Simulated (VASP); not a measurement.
Input of a VASP 6.6.1 run:

Contents of INCAR:

```
SYSTEM = AuI3
PREC     = Accurate       ! precision mode
ENCUT    = 520            ! plane-wave cutoff, eV
EDIFF    = 1E-6           ! SCF threshold, eV
ISMEAR   = 0              ! smearing method
SIGMA    = 0.05           ! smearing width, eV
LREAL    = .False.        ! projectors in reciprocal space
LASPH    = .True.         ! aspherical terms in the spheres
NELM     = 100            ! most SCF steps
ALGO     = Normal         ! electronic algorithm
ISIF     = 2              ! what is computed and relaxed
LWAVE    = .False.        ! write WAVECAR
LCHARG   = .False.        ! write CHGCAR
GGA      = PE             ! functional
NBANDS   = 24             ! bands
```

The input KPOINTS:

```
Automatic mesh
0
Gamma
  6 6 6
  0 0 0
```

The input POSCAR:

```
AuI3
1.0
    5.6160268577      0.0000000000      0.0000000000
    0.0000000000      5.6160268577      0.0000000000
    0.0000000000      0.0000000000      5.6160268577
Au I
1 3
Direct
    0.0000000000      0.0000000000      0.0000000000
    0.5000000000      0.0000000000      0.0000000000
    0.0000000000      0.0000000000      0.5000000000
    0.0000000000      0.5000000000      0.0000000000
```

Potentials or basis: VASP PAW PBE potentials, release 64 (Au, I).

Command:

```bash
$ cat potpaw_PBE.64/Au/POTCAR potpaw_PBE.64/I/POTCAR > POTCAR
$ mpirun -np 1 vasp_std > vasp.out
```

(1) What does it give for the band gap on the k mesh?

(2) Estimate the pressure.

Answers

(1) zero (bands 16 and 17 overlap by 2.37 eV).

(2) 1.1 GPa.

Caveat: spin-orbit coupling is left out, which moves the levels of the heavy elements.

Time and hardware: the PBE single point behind this (4 atoms in its input) took 40 s (wall time) on one MPI rank of Intel Xeon 6975P-C (Granite Rapids). The host was shared with other jobs.
